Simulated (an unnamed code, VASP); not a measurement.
# C: VASP beside the unnamed code

The input INCAR:

```
SYSTEM = C
ALGO = Normal
EDIFF = 1E-6
ENCUT = 600
GGA = PS
GGA_COMPAT = .False.
ISIF = 2
ISMEAR = 0
LASPH = .True.
LCHARG = .False.
LREAL = .False.
LWAVE = .False.
NBANDS = 11
NELM = 120
PREC = Accurate
SIGMA = 0.05
```

KPOINTS

```
k-points
0
Gamma
  14 14 14
  0 0 0
```

File POSCAR:

```
C
1.0
    0.0000000000      2.0604872342      3.5676362887
    1.1895995880      0.0000000000      3.5676362887
    1.1895995880      2.0604872342      0.0000000000
C
2
Direct
    0.1666700000      0.8333300000      0.1666700000
    0.8333300000      0.1666700000      0.8333300000
```

Input for the unnamed code:

```yaml
crystal:
  lattice:
    - [0.0, 2.0604872342, 3.5676362887]
    - [1.189599588, 0.0, 3.5676362887]
    - [1.189599588, 2.0604872342, 0.0]
  atoms:
    - { symbol: C, position: [0.16667, 0.83333, 0.16667] }
    - { symbol: C, position: [0.83333, 0.16667, 0.83333] }
basis:
  ecutwfc: 420
  ecutrho_ratio: 4
kpoints:
  mp_grid: { grid: [14, 14, 14] }
hamiltonian:
  xc: pbesol
scf:
  occupations: { method: gaussian, width: 0.05 }
output:
  forces: true
  eigenvalues: true
  stress: true
```

Alike in both runs: task single point; functional PBEsol; k mesh 14 × 14 × 14; occupations gaussian, width 0.05 eV; no spin polarisation.

```csv
,VASP,unnamed code
version,VASP 6.6.1,unnamed code
potentials or method,"VASP PAW PBE potentials, release 64 (C)","scalar-relativistic, plane waves, PAW"
plane-wave cutoff (eV),600,420
valence electrons in the cell,8,8
```

|  | VASP | unnamed code | unnamed code less VASP |
| --- | --- | --- | --- |
| gap on the k mesh at the Fermi level (eV) | 0.72 | 0.72 | 0.000 |
| rms of the force components (eV/Å) | 0.009 | 0.009 | 0.0000 |

VASP's potentials were made for PBE, not for PBEsol. Atom by atom the forces differ by 0.000 eV/Å (rms over components).

Run times:

|  | VASP | unnamed code |
| --- | --- | --- |
| wall time | not given | 8.1 s |
| run on | 1 core | 1 thread |
| processor | virtual AMD Turin | Intel Xeon at 2.5 GHz (Skylake/Cascade Lake) |
| launch command | `mpirun -np 1 vasp_std > vasp.out` | `dft run input.yaml --threads 1 --pin off --max-ram 2560MiB --backend cpu --events-out ev --progress --plain --runs-dir out` |

Each run was timed once on a shared host, so it is rough. A time includes anything else that the run computed. The unnamed code was a development build.
